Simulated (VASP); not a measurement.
Set up this calculation in VASP 6.6.1, as the native input.

```
Task                   : single point
Functional             : PBE
Potentials or basis    : VASP PAW PBE potentials, release 64 (Mg, Sn_d, O)
Cutoff                 : 600 eV
k mesh                 : 3 × 3 × 3
Occupations            : gaussian, width 0.15 eV
Spin                   : no spin polarisation
Dipole correction      : no
Further INCAR settings : ALGO = Normal; EDIFF = 1e-06; NBANDS = 32
```

The structure of Mg3SnO4 lies in POSCAR:

```
Mg3SnO4
1.0
   -2.8383352004      2.8383352004      2.8383817777
    2.8383352004     -2.8383352004      2.8383817777
    2.8383352004      2.8383352004     -2.8383817777
Mg Sn O
3 1 4
Direct
    0.5000000000      0.0000000000      0.5000000000
    0.0000000000      0.5000000000      0.5000000000
    0.5000000000      0.5000000000      0.0000000000
    0.0000000000      0.0000000000      0.0000000000
    0.5000000000      0.5000000000      0.5000000000
    0.0000000000      0.0000000000      0.5000000000
    0.5000000000      0.0000000000      0.0000000000
    0.0000000000      0.5000000000      0.0000000000
```

The cell was generated, and may not be a known phase.

These files were run (other wordings do the same):

INCAR

```
SYSTEM = Mg3SnO4
ALGO = Normal
EDIFF = 1E-6
ENCUT = 600
GGA = PE
GGA_COMPAT = .False.
ISIF = 2
ISMEAR = 0
LASPH = .True.
LCHARG = .False.
LREAL = .False.
LWAVE = .False.
NBANDS = 32
NELM = 120
PREC = Accurate
SIGMA = 0.15
```

KPOINTS

```
k-points
0
Gamma
  3 3 3
  0 0 0
```

Potentials or basis: VASP PAW PBE potentials, release 64 (Mg, Sn_d, O).

Run with:

```bash
$ cat potpaw_PBE.64/Mg/POTCAR potpaw_PBE.64/Sn_d/POTCAR potpaw_PBE.64/O/POTCAR > POTCAR
$ mpirun -np 1 vasp_std > vasp.out
```

It gave:

```yaml
Pressure: -0.5 GPa
Band_gap_on_the_k_mesh: zero (bands 22 and 23 overlap by 0.20 eV)
```

Caveat: the k points lie up to 0.52 Å⁻¹ apart; semilocal functionals underestimate gaps, and a narrow one can read as zero; spin-orbit coupling is left out, which moves the levels of the heavy elements.

It took 58 s on 1 thread of Intel Xeon 8481C, with other jobs on the host, peak memory 0.24 GiB.
